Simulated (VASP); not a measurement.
Set up this calculation in VASP 6.6.1, as the native input.

```yaml
Task: relaxation of cell and atoms
Functional: PBE
Potentials_or_basis: VASP PAW PBE potentials, release 64 (Zn, S)
Cutoff: 500 eV
k_mesh: 3 × 3 × 3
Occupations: gaussian, width 0.2 eV
Spin: no spin polarisation
Dipole_correction: no
Further_INCAR_settings: ALGO = Normal; EDIFF = 1e-07; IBRION = 2; EDIFFG = -0.08; NSW = 36; ISIF = 3
```

The structure of Zn3S4 lies in POSCAR:

```
Zn3S4
1.0
    5.2807208400      0.0000000000      0.0000000000
    0.0000000000      5.2807208400      0.0000000000
    0.0000000000      0.0000000000      5.2807208400
Zn S
3 4
Direct
    0.0000000000      0.0000000000      0.5000000000
    0.5000000000      0.0000000000      0.0000000000
    0.0000000000      0.5000000000      0.0000000000
    0.7206873300      0.7206873300      0.7206873300
    0.2793126700      0.2793126700      0.7206873300
    0.2793126700      0.7206873300      0.2793126700
    0.7206873300      0.2793126700      0.2793126700
```

The cell was generated, and may not be a known phase.

These files were run (other wordings do the same):

INCAR

```
SYSTEM = Zn3S4
PREC = Accurate
ENCUT = 500
EDIFF = 1E-7
ISMEAR = 0
SIGMA = 0.2
LREAL = .FALSE.
LASPH = .TRUE.
NELM = 120
ALGO = Normal
ISIF = 3
LWAVE = .FALSE.
LCHARG = .FALSE.
GGA = PE
IBRION = 2
NSW = 36
EDIFFG = -0.08
GGA_COMPAT = .FALSE.
NELMIN = 4
```

KPOINTS

```
regular mesh
0
G
  3 3 3
  0 0 0
```

Potentials or basis: VASP PAW PBE potentials, release 64 (Zn, S).

Command:

```bash
$ cat potpaw_PBE.64/Zn/POTCAR potpaw_PBE.64/S/POTCAR > POTCAR
$ mpirun -np 1 vasp_std > vasp.out
```

Results of the run:

```yaml
Relaxed_volume: 21.25 Å³/atom
Relaxed_cell: a = 5.298 Å, b = 5.298 Å, c = 5.298 Å, α = 90.00°, β = 90.00°, γ = 90.00°
Space_group_after_relaxing_to_0.1_Å: P-43m (No. 215)
Energy_gained_by_relaxing: 42.6 meV/atom
Ionic_steps: 7
Pressure_after_relaxing: 0.3 GPa
Largest_force_after_relaxing: 0.038 eV/Å
Band_gap_on_the_k_mesh: zero (bands 30 and 31 overlap by 0.54 eV)
```

Caveat: the k points lie up to 0.40 Å⁻¹ apart in the final cell, too coarse for converged energies and pressures of a metal; semilocal functionals underestimate gaps, and a narrow one can read as zero; the relaxation stopped at a loose force limit of 0.08 eV/Å, so its end isn't a converged minimum.

Run time: 3.3 min on 1 thread of Intel(R) Xeon(R) Processor (Emerald Rapids), on a shared host, peak memory 0.25 GiB.
